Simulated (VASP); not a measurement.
Crystal: Zn3Cd2S5.

```xyz
10
Lattice="0.0959 -3.8777 0.0708 3.9856 -0.0959 0.0180 -1.9762 1.7324 13.9395" Properties=species:S:1:pos:R:3 pbc="T T T"
Zn    2.2650   -2.2168    2.6987
Zn   -0.1493   -0.0857   -0.1513
Zn   -0.0164   -0.3003   11.2247
Cd    1.9798   -2.1543    8.7943
Cd    0.0390    0.1072    5.2340
S     2.0695    0.0447    7.0749
S     0.1684   -1.9943    3.7496
S     1.8042   -0.0094    1.3468
S     2.1700   -0.2096   12.8647
S     0.1160   -2.3220   10.2776
```

| Quantity | Value |
| --- | --- |
| Program | VASP 6.6.1 |
| Task | relaxation of cell and atoms |
| Functional | PBE |
| Potentials or basis | VASP PAW PBE potentials, release 64 (Zn, Cd, S) |
| Cutoff | 600 eV |
| k mesh | 4 × 4 × 4 |
| Occupations | gaussian, width 0.1 eV |
| Spin | no spin polarisation |

At the start: pressure 6.1 GPa; volume 21.59 Å³/atom.

Q: How do energy, volume and symmetry change on relaxing?

A: Over 26 steps the energy falls by 224.7 meV/atom and the volume is 22.47 Å³/atom (+4.1 %); space group P1 (No. 1, to 0.1 Å) before, I-4m2 (No. 119, to 0.1 Å).

The path:
```csv
step,energy change (eV),largest force (eV/Å),pressure (GPa),volume (Å³)
1,0.0000,4.3222,6.06,215.92
2,-1.4647,1.0528,-3.47,242.12
3,-1.5056,1.1307,-2.34,236.29
4,-1.9102,0.8647,-0.76,227.92
5,-2.0436,0.8095,1.45,219.64
6,-2.1370,0.4086,0.21,223.59
7,-2.1385,0.3876,0.04,224.18
8,-2.1771,0.2602,-0.16,224.83
9,-2.1868,0.2240,-0.30,225.36
10,-2.2024,0.1926,0.15,223.75
11,-2.2062,0.2252,0.56,222.41
12,-2.2176,0.2096,0.31,223.31
13,-2.2281,0.1820,-0.17,225.11
14,-2.2353,0.1057,-0.07,224.75
15,-2.2371,0.0659,0.03,224.47
16,-2.2398,0.0574,0.03,224.45
17,-2.2411,0.0779,0.04,224.44
18,-2.2428,0.0470,-0.04,224.73
19,-2.2434,0.0440,-0.11,224.99
20,-2.2444,0.0423,0.08,224.38
21,-2.2445,0.0434,0.11,224.27
22,-2.2455,0.0395,0.00,224.57
23,-2.2458,0.0481,-0.05,224.78
24,-2.2467,0.0278,0.01,224.60
25,-2.2468,0.0331,0.03,224.52
26,-2.2472,0.0211,-0.02,224.68
```

Final structure:
```
Zn Cd S
1.0
    -0.00204   -3.97965   -0.00054
     3.97949   -0.00252   -0.00068
    -1.98625    1.98176   14.18762
Zn Cd S
3 2 5
Direct
  0.59053 0.59106 0.18411
  0.00191 0.00156 0.00000
  0.40940 0.40716 0.81592
  0.80477 0.80376 0.61203
  0.19283 0.19642 0.38800
  0.24917 0.75182 0.50009
  0.63644 0.13759 0.27561
  0.04565 0.54728 0.09193
  0.45587 0.95317 0.90792
  0.86343 0.36018 0.72440
```

The PBE cell relaxation behind this (10 atoms in its input) took 68 min of wall time on 4 MPI ranks of virtual AMD Turin. Command: `mpirun -np 4 vasp_std > vasp.out`. The host was shared with other jobs, which can slow a run.
